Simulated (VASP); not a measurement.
Write the native input for VASP 6.6.1 that does the following.

```yaml
Task: G0W0 quasiparticle levels
Functional: PBE
Potentials_or_basis: VASP PAW PBE potentials, release 64 (Al_GW, As_GW)
Cutoff: 500 eV
k_mesh: 4 × 2 × 4
Occupations: gaussian, width 0.01 eV
Spin: no spin polarisation
Dipole_correction: no
GW_scheme: G0W0
GW_iterations: 1
Cutoff_of_the_response_function: 150
Frequency_points: 96
Empty_bands: 392
Further_INCAR_settings: ALGO = EVGW0; EDIFF = 1e-08; NBANDS = 400
```

The system is AlAs.

```
Al As
1.0
     4.05633    0.00000    0.00000
     0.00000    5.73652    0.00000
     0.00000    0.00000    4.04745
Al As
2 2
Direct
  0.00000 0.99984 0.00000
  0.50000 0.49984 0.50000
  0.00000 0.25016 0.50000
  0.50000 0.75016 0.00000
```

These files were run (other wordings do the same):

POSCAR

```
AlAs
1.0
    4.0563329662      0.0000000000      0.0000000000
    0.0000000000      5.7365210943      0.0000000000
    0.0000000000      0.0000000000      4.0474542009
Al As
2 2
Direct
    0.0000000000     -0.0001588909      0.0000000000
    0.5000000000      0.4998411091      0.5000000000
    0.0000000000      0.2501588909      0.5000000000
    0.5000000000      0.7501588909      0.0000000000
```

INCAR.step1

```
SYSTEM = AlAs
PREC = Accurate
ENCUT = 500
EDIFF = 1E-8
ISMEAR = 0
SIGMA = 0.01
LREAL = .False.
LASPH = .True.
NELM = 60
ALGO = Normal
LWAVE = .True.
LCHARG = .False.
GGA = PE
```

INCAR.step2

```
SYSTEM = AlAs
PREC = Accurate
ENCUT = 500
EDIFF = 1E-8
ISMEAR = 0
SIGMA = 0.01
LREAL = .False.
LASPH = .True.
NELM = 1
ALGO = Exact
LWAVE = .True.
LCHARG = .False.
GGA = PE
NBANDS = 400
LOPTICS = .True.
ISTART = 1
```

INCAR.step3

```
SYSTEM = AlAs
PREC = Accurate
ENCUT = 500
EDIFF = 1E-8
ISMEAR = 0
SIGMA = 0.01
LREAL = .False.
LASPH = .True.
ALGO = EVGW0
LWAVE = .False.
LCHARG = .False.
GGA = PE
NELMGW = 1
NBANDS = 400
ENCUTGW = 150.0
NOMEGA = 96
PRECFOCK = Fast
ISTART = 1
NBANDSGW = 16
OMEGAMAX = 20
```

KPOINTS

```
regular mesh
0
Gamma
  4 2 4
  0 0 0
```

Potentials or basis: VASP PAW PBE potentials, release 64 (Al_GW, As_GW).

The run is started by

```console
$ cat potpaw_PBE.64/Al_GW/POTCAR potpaw_PBE.64/As_GW/POTCAR > POTCAR
$ cp INCAR.step1 INCAR
$ mpirun -np 1 vasp_std > vasp.out
$ cp INCAR.step2 INCAR
$ mpirun -np 1 vasp_std > vasp.out
$ cp INCAR.step3 INCAR
$ mpirun -np 1 vasp_std > vasp.out
```

Results of the run:

```yaml
Quasiparticle_gap: 2.04 eV
Least_direct_quasiparticle_gap: 2.05 eV
Band_gap_of_the_starting_levels_on_the_mesh: 1.48 eV
Least_direct_gap_of_the_starting_levels_on_the_mesh: 1.48 eV
```

Caveat: the k points lie up to 0.55 Å⁻¹ apart; bands, screening cutoff and mesh are small and nothing is extrapolated, so the quasiparticle values aren't converged.

It took 19 min on 1 thread of Intel(R) Xeon(R) Platinum 8488C (Sapphire Rapids), on a shared host, peak memory 2.4 GiB.
